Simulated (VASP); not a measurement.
# Li32F33 (a cell with a defect) in VASP: further runs

Li32F33 (a cell with a defect) is run at these levels: PBEsol, HSE06; tasks: relaxation of the atoms, single point.

Everything below comes from runs of VASP 6.6.1. Logs are shortened: lines on timing, memory, paths and dates and some standing lists are left out, and cuts for length are marked.

## 1. The cell of the first run

The cell holds a defect, 65 atoms: a = 8.015 Å, b = 8.015 Å, c = 8.015 Å, α = 90.00°, β = 90.00°, γ = 90.00°.

## 2. Relaxation of the atoms, PBEsol

Contents of INCAR:

```
ALGO = Normal
EDIFF = 1E-6
EDIFFG = -0.03
ENCUT = 520
GGA = PS
IBRION = 2
ISIF = 2
ISMEAR = -1
ISYM = 0
LASPH = T
LCHARG = F
LREAL = Auto
LUSENCCL = F
LWAVE = F
NELECT = 326.0
NELM = 60
NSW = 100
PREC = Accurate
SIGMA = 0.05
```

Contents of KPOINTS:

```
Automatic mesh
0
Gamma
  1 1 1
  0.25 0.25 0.25
```

Contents of POSCAR:

```
Li32F33
1.0
    8.0151850000      0.0000000000      0.0000000000
    0.0000000000      8.0151850000      0.0000000000
    0.0000000000      0.0000000000      8.0151850000
F Li
33 32
Direct
    0.2534640000      0.9999850000      0.0008760000
    0.2511730000      0.0025720000      0.5015580000
    0.2504730000      0.5024660000      0.9979780000
    0.1874670000      0.4468490000      0.5020180000
    0.7502080000      0.0012390000      0.0055200000
    0.7471080000      0.0006580000      0.4996370000
    0.7496700000      0.4987410000      0.0054500000
    0.7511260000      0.4976720000      0.4998690000
    0.0009120000      0.2492230000      0.0040840000
    0.0029870000      0.2517410000      0.5028460000
    0.9982270000      0.7468190000      0.9993500000
    0.9992050000      0.7500370000      0.5013460000
    0.4990850000      0.2529230000      0.0009740000
    0.5036810000      0.2504280000      0.4996120000
    0.4962550000      0.7510060000      0.9988080000
    0.4969260000      0.7513910000      0.4994890000
    0.9972860000      0.9970900000      0.2482840000
    0.9998240000      0.0019390000      0.7509440000
    0.9958210000      0.5014930000      0.2492260000
    0.0014560000      0.5008450000      0.7489920000
    0.4944580000      0.9981260000      0.2546820000
    0.4989310000      0.9969900000      0.7490800000
    0.5013460000      0.5042490000      0.2513160000
    0.5054160000      0.5040790000      0.7514510000
    0.2530120000      0.2499460000      0.2493520000
    0.2521810000      0.2532620000      0.7475870000
    0.2505330000      0.7484760000      0.2501960000
    0.2470130000      0.7486690000      0.7507630000
    0.7529530000      0.2474080000      0.2464630000
    0.7469640000      0.2495800000      0.7516460000
    0.7475370000      0.7480950000      0.2509220000
    0.7482730000      0.7488790000      0.7477530000
    0.3106650000      0.5569100000      0.5007870000
    0.0054210000      0.0014580000      0.0030870000
    0.9941060000      0.0004200000      0.5015760000
    0.0032210000      0.4981900000      0.9982210000
    0.9984510000      0.4985290000      0.4986300000
    0.4988280000      0.0018270000      0.0035150000
    0.5010610000      0.0035150000      0.4993480000
    0.4993040000      0.5004310000      0.9999610000
    0.5017710000      0.5052970000      0.4986680000
    0.2469070000      0.2515460000      0.0020950000
    0.2499560000      0.2468810000      0.4975690000
    0.2516730000      0.7506580000      0.0009500000
    0.2488470000      0.7495350000      0.5009210000
    0.7480750000      0.2492070000      0.9971170000
    0.7494580000      0.2462710000      0.5013400000
    0.7512300000      0.7528770000      0.9969940000
    0.7519190000      0.7484100000      0.5019620000
    0.2495950000      0.9999910000      0.2513480000
    0.2465150000      0.0008150000      0.7486140000
    0.2491160000      0.4942690000      0.2447860000
    0.2481550000      0.5032530000      0.7530700000
    0.7504880000      0.0006490000      0.2542360000
    0.7511100000      0.9978080000      0.7480190000
    0.7466610000      0.5036960000      0.2525830000
    0.7500160000      0.4979260000      0.7494780000
    0.9984840000      0.2479120000      0.2515400000
    0.9981010000      0.2520460000      0.7514020000
    0.0005950000      0.7520090000      0.2520630000
    0.9986870000      0.7519850000      0.7515590000
    0.4979550000      0.2506680000      0.2471730000
    0.4970290000      0.2489610000      0.7495030000
    0.4989170000      0.7516990000      0.2514190000
    0.5022790000      0.7520580000      0.7491180000
```

Potentials or basis: VASP PAW PBE potentials, release 64 (F, Li_sv).

Launch:

```bash
> cat potpaw_PBE.64/F/POTCAR potpaw_PBE.64/Li_sv/POTCAR > POTCAR
> mpirun -np 1 vasp_std > vasp.out
```

OUTCAR:

```text
EDIFF = 1E-6
   EDIFFG = -0.03
   ENCUT = 520
   GGA = PS
   IBRION = 2
   ISIF = 2
   ISMEAR = -1
   ISYM = 0
   LASPH = T
   LREAL = Auto
   NELECT = 326.0
   NELM = 60
   NSW = 100
   PREC = Accurate

 ion  position               nearest neighbor table
   1  0.253  1.000  0.001-  38 1.97  34 1.99  44 2.00  50 2.01  42 2.02  51 2.02
   2  0.251  0.003  0.502-  43 1.96  51 1.98  39 2.00  50 2.01  45 2.03  35 2.06
   3  0.250  0.502  0.998-  53 1.96  52 1.98  36 1.98  44 1.99  40 1.99  42 2.01
   4  0.187  0.447  0.502-  33 1.32  37 1.57  43 1.68  53 2.12  52 2.15
   5  0.750  0.001  0.006-  46 1.99  48 1.99  54 1.99  38 2.01  34 2.05  55 2.06
   6  0.747  0.001  0.500-  54 1.97  47 1.97  39 1.97  35 1.98  55 1.99  49 2.02
   7  0.750  0.499  0.005-  56 1.98  46 2.00  40 2.01  36 2.03  48 2.04  57 2.05
   8  0.751  0.498  0.500-  37 1.98  56 1.98  41 2.00  57 2.00  49 2.01  47 2.02
   9  0.001  0.249  0.004-  42 1.97  58 1.98  34 1.99  36 2.00  59 2.03  46 2.03
  10  0.003  0.252  0.503-  37 1.98  43 1.98  59 1.99  58 2.01  35 2.02  47 2.03
[... 20 lines left out ...]
  31  0.748  0.748  0.251-  56 1.96  64 1.99  49 2.01  54 2.02  60 2.03  48 2.04
  32  0.748  0.749  0.748-  49 1.97  65 1.97  55 2.00  48 2.00  61 2.01  57 2.01
  33  0.311  0.557  0.501-   4 1.32  41 1.59  45 1.62  53 2.13  52 2.17
  34  0.005  0.001  0.003-  17 1.97   9 1.99   1 1.99  18 2.02  11 2.04   5 2.05
  35  0.994  0.000  0.502-   6 1.98  18 2.00  12 2.01  10 2.02  17 2.03   2 2.06
  36  0.003  0.498  0.998-   3 1.98  11 1.99   9 2.00  20 2.00  19 2.01   7 2.03
  37  0.998  0.499  0.499-   4 1.57  10 1.98   8 1.98  19 2.00  20 2.01  12 2.02
  38  0.499  0.002  0.004-   1 1.97  15 2.01  13 2.01  21 2.01   5 2.01  22 2.04
  39  0.501  0.004  0.499-  21 1.96   6 1.97  14 1.98  22 2.00   2 2.00  16 2.02
[... 10 lines left out ...]
  50  0.250  1.000  0.251-  21 1.96  25 2.00   2 2.01   1 2.01  27 2.02  17 2.02
  51  0.247  0.001  0.749-  18 1.98   2 1.98  28 2.02   1 2.02  22 2.02  26 2.02
  52  0.249  0.494  0.245-  25 1.96   3 1.98  23 2.02  19 2.03  27 2.04   4 2.15  33 2.17
  53  0.248  0.503  0.753-   3 1.96  28 1.97  20 1.98  26 2.00  24 2.06   4 2.12  33 2.13
  54  0.750  0.001  0.254-   6 1.97  29 1.98  17 1.98   5 1.99  31 2.02  21 2.05
  55  0.751  0.998  0.748-   6 1.99  18 1.99  32 2.00  30 2.02  22 2.02   5 2.06
  56  0.747  0.504  0.253-  31 1.96  23 1.97   7 1.98   8 1.98  19 2.00  29 2.06
  57  0.750  0.498  0.749-  24 1.96  30 1.99   8 2.00  32 2.01  20 2.02   7 2.05
  58  0.998  0.248  0.252-  29 1.97   9 1.98  17 2.01  10 2.01  19 2.03  25 2.04
  59  0.998  0.252  0.751-  10 1.99  20 1.99  18 2.00  30 2.01   9 2.03  26 2.04
  60  0.001  0.752  0.252-  17 1.96  12 2.00  27 2.00  19 2.01  11 2.03  31 2.03
  61  0.999  0.752  0.752-  11 1.99  28 1.99  18 2.00  12 2.01  32 2.01  20 2.01
  62  0.498  0.251  0.247-  25 1.96  13 1.97  14 2.02  21 2.03  23 2.03  29 2.04
  63  0.497  0.249  0.750-  26 1.96  30 2.00  14 2.00  13 2.02  22 2.02  24 2.05
  64  0.499  0.752  0.251-  21 1.98  23 1.98  16 1.99  27 1.99  31 1.99  15 2.02
  65  0.502  0.752  0.749-  22 1.96  32 1.97  24 1.99  16 2.00  15 2.00  28 2.05

IMPORTANT INFORMATION: All symmetrisations will be switched off!
NOSYMM: (Re-)initialisation of all symmetry stuff for point group C_1.

----------------------------------------------------------------------------------------

                                     Primitive cell

  volume of cell :     514.9211

  direct lattice vectors                    reciprocal lattice vectors
     8.015185000  0.000000000  0.000000000     0.124763184  0.000000000  0.000000000
     0.000000000  8.015185000  0.000000000     0.000000000  0.124763184  0.000000000
     0.000000000  0.000000000  8.015185000     0.000000000  0.000000000  0.124763184

  length of vectors
     8.015185000  8.015185000  8.015185000     0.124763184  0.124763184  0.124763184

  position of ions in fractional coordinates (direct lattice)
     0.253464000  0.999985000  0.000876000
     0.251173000  0.002572000  0.501558000
     0.250473000  0.502466000  0.997978000
     0.187467000  0.446849000  0.502018000
     0.750208000  0.001239000  0.005520000
     0.747108000  0.000658000  0.499637000
[... 57 lines left out ...]
     0.498917000  0.751699000  0.251419000
     0.502279000  0.752058000  0.749118000

  ion indices of the primitive-cell ions
   primitive index   ion index
                 1           1
                 2           2
                 3           3
                 4           4
                 5           5
[... 95 lines left out ...]
   total plane-waves  NPLWV = 216000
   dimension x,y,z NGX =    60 NGY =   60 NGZ =   60
   dimension x,y,z NGXF=   120 NGYF=  120 NGZF=  120
   ions per type =              33  32
   NGX,Y,Z   is equivalent  to a cutoff of  12.44, 12.44, 12.44 a.u.
   NGXF,Y,Z  is equivalent  to a cutoff of  24.89, 24.89, 24.89 a.u.
 SYSTEM =  unknown system
   PREC   = accura    normal or accurate (medium, high low for compatibility)
   ISTART =      0    job   : 0-new  1-cont  2-samecut
   ICHARG =      2    charge: 1-file 2-atom 10-const
   ISPIN  =      1    spin polarized calculation?
   LNONCOLLINEAR =      F non collinear calculations
   LSORBIT =      F    spin-orbit coupling
   LASPH  =      T    aspherical Exc in radial PAW
   ENCUT  =  520.0 eV  38.22 Ry    6.18 a.u.  14.90 14.90 14.90*2*pi/ulx,y,z
   NELM   =     60;   NELMIN=  2; NELMDL= -5     # of ELM steps
   EDIFF  = 0.1E-05   stopping-criterion for ELM
   LREAL  =      T    real-space projection
   EDIFFG = -.3E-01   stopping-criterion for IOM
   NSW    =    100    number of steps for IOM
   IBRION =      2    ionic relax: 0-MD 1-quasi-New 2-CG
   NFREE  =      1    steps in history (QN), initial steepest desc. (CG)
   ISIF   =      2    stress and relaxation
   ISYM   =      0    0-nonsym 1-usesym 2-fastsym
   POTIM  = 0.5000    time-step for ionic-motion
   TEBEG  =    0.0;   TEEND  =   0.0 temperature during run
   PSTRESS=    0.0 pullay stress
   NELECT =     326.0000    total number of electrons
   NUPDOWN=      -1.0000    fix difference up-down
   EMIN   =  10.00;   EMAX   =-10.00  energy-range for DOS
   EFERMI =   0.00;   METHOD = LEGACY
   ISMEAR =    -1;   SIGMA  =   0.05  broadening in eV -4-tet -1-fermi 0-gaus
   EFERMI_NEDOS =   21; number of points for ismear=-14 and -15
   IALGO  =     38    algorithm
   IMIX   =      4    mixing-type and parameters
     AMIX     =   0.40;   BMIX     =  1.00
     AMIX_MAG =   1.60;   BMIX_MAG =  1.00
  volume/ion in A,a.u.               =       7.92        53.46
  Fermi-wavevector in a.u.,A,eV,Ry     =   1.405725  2.656436 26.885980  1.976064
  Thomas-Fermi vector in A             =   2.528158
   LORBIT       =      0    0 simple, 1 ext, 2 COOP (PROOUT), +10 PAW based schemes
   GGA     = PS    functional components
   LHFCALC =     F    Hartree Fock is set to
   AEXX    =    0.0000 exact exchange contribution
   IVDW    =     0    specifies the selected vdW correction
   LEPSILON=     F    determine dielectric tensor
   LRPA    =     F    only Hartree local field effects (RPA)
 conjugate gradient relaxation of ions
 non-spin polarized calculation
  energy-cutoff  :      520.00
  volume of cell :      514.92
 maximum number of plane-waves:     13823
   NGX = 29   NGY = 29   NGZ = 29

--------------------------------------- Ionic step        1  -------------------------------------------

 number of electron     325.9999807 magnetization

 Free energy of the ion-electron system (eV)
  ---------------------------------------------------
  ext. energy  EPLUGINS =         0.00000000
  ---------------------------------------------------
  free energy    TOTEN  =      -311.94678807 eV

  energy without entropy =     -311.94637465  energy(sigma->0) =     -311.94658136

------------------------ aborting loop because EDIFF is reached ----------------------------------------

  FORCE on cell =-STRESS in cart. coord.  units (eV):
  Direction    XX          YY          ZZ          XY          YZ          ZX
  --------------------------------------------------------------------------------------
  -------------------------------------------------------------------------------------
  Total       10.9545317      6.9006841     -2.7543735      1.9522460      0.1407690     -0.1043839
  in kB       34.0850353     21.4714847     -8.5702355      6.0744151      0.4380027     -0.3247908
  external PRESSURE =      15.6620948 kB  Pullay stress =       0.0000000 kB
[... 278 lines left out ...]
  FREE ENERGIE OF THE ION-ELECTRON SYSTEM (eV)
  ---------------------------------------------------
  free  energy   TOTEN  =      -313.9891753019 eV

  energy  without entropy=     -313.9389531686  energy(sigma->0) =     -313.96406424

[... ionic steps 4 to 16 ...]

--------------------------------------- Ionic step       17  -------------------------------------------

 number of electron     325.9999653 magnetization

------------------------ aborting loop because EDIFF is reached ----------------------------------------
[... 193 lines left out ...]
--------------------------------------- Ionic step       19  -------------------------------------------

 number of electron     325.9999668 magnetization

 Free energy of the ion-electron system (eV)
  ---------------------------------------------------
  ext. energy  EPLUGINS =         0.00000000
  ---------------------------------------------------
  free energy    TOTEN  =      -315.08742923 eV

  energy without entropy =     -315.08693856  energy(sigma->0) =     -315.08718390

 E-fermi :  -0.4247     XC(G=0): -10.3407

 val. band max:       -0.8818067044   @ k =   0.2500   0.2500   0.2500
 cond. band min:      -0.0259070078   @ k =  -0.2500  -0.2500   0.2500
 fundamental gap:      0.8558996967
 Fermi energy:        -0.4247113441

 k-point     1 :       0.2500    0.2500    0.2500
  band No.  band energies     occupation
      1     -41.1897      2.00000
      2     -41.1861      2.00000
      3     -41.1486      2.00000
      4     -41.1410      2.00000
      5     -41.1301      2.00000
      6     -41.1238      2.00000
[... 701 lines left out ...]
    174      10.5923      0.00000
    175      10.5958      0.00000
 [bands above 175 left out]

------------------------ aborting loop because EDIFF is reached ----------------------------------------

  FORCE on cell =-STRESS in cart. coord.  units (eV):
  Direction    XX          YY          ZZ          XY          YZ          ZX
  --------------------------------------------------------------------------------------
  -------------------------------------------------------------------------------------
  Total        0.7876368      0.7644663     -1.1704309     -2.4950223      0.0095559      0.0126890
  in kB        2.4507327      2.3786377     -3.6417968     -7.7632642      0.0297333      0.0394818
  external PRESSURE =       0.3958579 kB  Pullay stress =       0.0000000 kB
[... 80 lines left out ...]
  FREE ENERGIE OF THE ION-ELECTRON SYSTEM (eV)
  ---------------------------------------------------
  free  energy   TOTEN  =      -315.0874292268 eV

  energy  without entropy=     -315.0869385649  energy(sigma->0) =     -315.08718390

 reached required accuracy - stopping structural energy minimisation
```

Wall time 25 min (1 × NVIDIA H100 80GB with 1 thread of AMD EPYC 7R13 (Zen 3), shared host); peak memory 1.5 GiB.

Results:

| Quantity | Value |
| --- | --- |
| Free energy | -315.0874 eV |
| Energy gained by relaxing | 48.3 meV/atom |
| Ionic steps | 19 |
| Largest force after relaxing | 0.022 eV/Å |

Forces on the atoms (eV/Å):
```
F   -0.002 -0.001 -0.002
F    0.000  0.001  0.000
F   -0.002 -0.003  0.001
F   -0.016 -0.015 -0.004
F   -0.003 -0.001 -0.003
F    0.001  0.000 -0.004
F   -0.001  0.000  0.001
F    0.001  0.001  0.000
F    0.012  0.013 -0.002
F    0.008  0.007  0.000
F   -0.001  0.000 -0.001
F   -0.003  0.007 -0.002
F   -0.003  0.002  0.001
F    0.004 -0.009 -0.001
F   -0.011 -0.012  0.002
F   -0.006 -0.004  0.000
F    0.007  0.002 -0.001
F    0.002  0.004  0.000
F   -0.003  0.003  0.004
F   -0.008  0.001 -0.001
F   -0.001 -0.004  0.000
F   -0.003 -0.005 -0.004
F    0.006 -0.003  0.003
F    0.001 -0.002 -0.003
F    0.001 -0.002  0.008
F    0.007 -0.002 -0.006
F   -0.004  0.003  0.000
F   -0.002  0.001 -0.005
F    0.002  0.001  0.003
F    0.004  0.000  0.004
F   -0.006  0.001  0.003
F   -0.002  0.000  0.000
F    0.015  0.009  0.002
Li   0.009  0.007 -0.004
Li   0.001  0.000 -0.003
Li  -0.004  0.008  0.000
Li  -0.004  0.010  0.003
Li  -0.002 -0.010  0.000
Li  -0.002 -0.002 -0.001
Li   0.003 -0.011  0.003
Li   0.004 -0.006  0.003
Li   0.003 -0.002  0.000
Li   0.009 -0.012  0.006
Li  -0.006  0.005  0.001
Li  -0.002  0.014  0.000
Li   0.007  0.013 -0.002
Li   0.004 -0.002 -0.002
Li  -0.007 -0.010 -0.002
Li  -0.001 -0.003 -0.002
Li   0.000 -0.002  0.006
Li  -0.001 -0.002 -0.005
Li  -0.001  0.005  0.010
Li  -0.002 -0.001 -0.004
Li   0.003  0.005  0.011
Li   0.001 -0.001 -0.015
Li   0.000  0.003  0.006
Li  -0.003  0.003 -0.004
Li   0.005  0.008  0.006
Li   0.000  0.007 -0.004
Li  -0.005  0.006  0.008
Li  -0.004  0.009 -0.009
Li   0.008 -0.008  0.007
Li   0.006 -0.010 -0.006
Li  -0.004 -0.004  0.007
Li  -0.006 -0.009 -0.007
```

The path:
```csv
step,energy change (eV),largest force (eV/Å),pressure (GPa)
1,0.0000,7.5891,1.57
2,-1.5121,4.4942,0.97
3,-2.0424,2.4318,0.67
4,-2.8978,0.7250,0.03
5,-2.9550,0.6330,-0.01
6,-2.9558,0.5699,-0.01
7,-3.0436,0.2517,-0.01
8,-3.0633,0.6614,0.02
9,-3.1070,0.2287,0.01
10,-3.1089,0.3095,0.02
11,-3.1263,0.1076,0.03
12,-3.1282,0.1569,0.04
13,-3.1343,0.0669,0.04
14,-3.1354,0.1040,0.04
15,-3.1378,0.0826,0.04
16,-3.1379,0.1217,0.04
17,-3.1398,0.0370,0.04
18,-3.1400,0.0360,0.04
19,-3.1406,0.0218,0.04
```

Final structure:
```
CELL_PARAMETERS angstrom
8.01519 0.00000 0.00000
0.00000 8.01519 0.00000
0.00000 0.00000 8.01519
ATOMIC_POSITIONS crystal
F 0.24953 0.00052 0.00067
F 0.24945 0.00041 0.50054
F 0.24974 0.50055 0.00029
F 0.17799 0.42864 0.50043
F 0.74959 0.00032 0.00072
F 0.74939 0.00018 0.50072
F 0.74966 0.50033 0.00034
F 0.74964 0.50019 0.50037
F 0.99944 0.25013 0.00052
F 0.00097 0.25169 0.50024
F 0.99765 0.75234 0.00050
F 0.99836 0.75119 0.50049
F 0.50175 0.24830 0.00030
F 0.50075 0.24924 0.50036
F 0.49964 0.75070 0.00045
F 0.49846 0.74906 0.50045
F 0.99917 0.00157 0.25292
F 0.99936 0.00166 0.74816
F 0.99732 0.50292 0.24761
F 0.99748 0.50315 0.75304
F 0.49975 0.99893 0.25285
F 0.49985 0.99914 0.74818
F 0.50188 0.49749 0.24765
F 0.50210 0.49755 0.75303
F 0.25250 0.24795 0.24758
F 0.25237 0.24805 0.75315
F 0.24678 0.75266 0.24788
F 0.24678 0.75294 0.75320
F 0.75089 0.24998 0.25270
F 0.75106 0.25009 0.74792
F 0.74831 0.75027 0.25272
F 0.74825 0.75051 0.74818
F 0.32209 0.57281 0.50051
Li 0.99804 0.00088 0.00070
Li 0.99478 0.99716 0.50073
Li 0.99649 0.50128 0.00029
Li 0.96948 0.51815 0.49990
Li 0.50096 0.00000 0.00057
Li 0.50434 0.00361 0.50059
Li 0.50300 0.49941 0.00015
Li 0.52991 0.48191 0.50003
Li 0.25103 0.24715 0.00028
Li 0.26775 0.22033 0.49977
Li 0.24843 0.75355 0.00037
Li 0.23096 0.78047 0.50044
Li 0.75020 0.24839 0.00050
Li 0.74645 0.24545 0.50047
Li 0.74909 0.75194 0.00054
Li 0.75298 0.75491 0.50060
Li 0.24948 0.00031 0.24283
Li 0.24956 0.00064 0.75820
Li 0.24950 0.50006 0.23348
Li 0.24973 0.50066 0.76696
Li 0.74935 0.99991 0.24745
Li 0.74955 0.00042 0.75370
Li 0.74960 0.50006 0.24252
Li 0.74983 0.50016 0.75796
Li 0.00042 0.25089 0.24379
Li 0.00085 0.25119 0.75691
Li 0.99801 0.75175 0.24372
Li 0.99795 0.75175 0.75718
Li 0.50129 0.24873 0.24367
Li 0.50123 0.24900 0.75689
Li 0.49856 0.74930 0.24375
Li 0.49882 0.74973 0.75710
```

Levels at points of the mesh, in eV from the Fermi level:
| k point | band 159 | band 160 | band 161 | band 162 | band 163 | band 164 | band 165 | band 166 | band 167 | band 168 |
| --- | --- | --- | --- | --- | --- | --- | --- | --- | --- | --- |
| (0.25, 0.25, 0.25) | -0.57 | -0.55 | -0.50 | -0.49 | -0.46 | 0.40 | 9.14 | 10.14 | 10.16 | 10.18 |

Caveat: the cell carries a net charge on a neutralising background, which shifts energy and pressure; the cell is charged against a uniform background, so pressure and absolute levels hang on convention; the cutoff is under 1.25 times the usual one of these potentials, so pressure, stress and relaxed cells hold a basis-set (Pulay) error; the PAW data sets were made with another functional, which shifts forces and pressure a little.

(Part 1 of 4 ends here.)
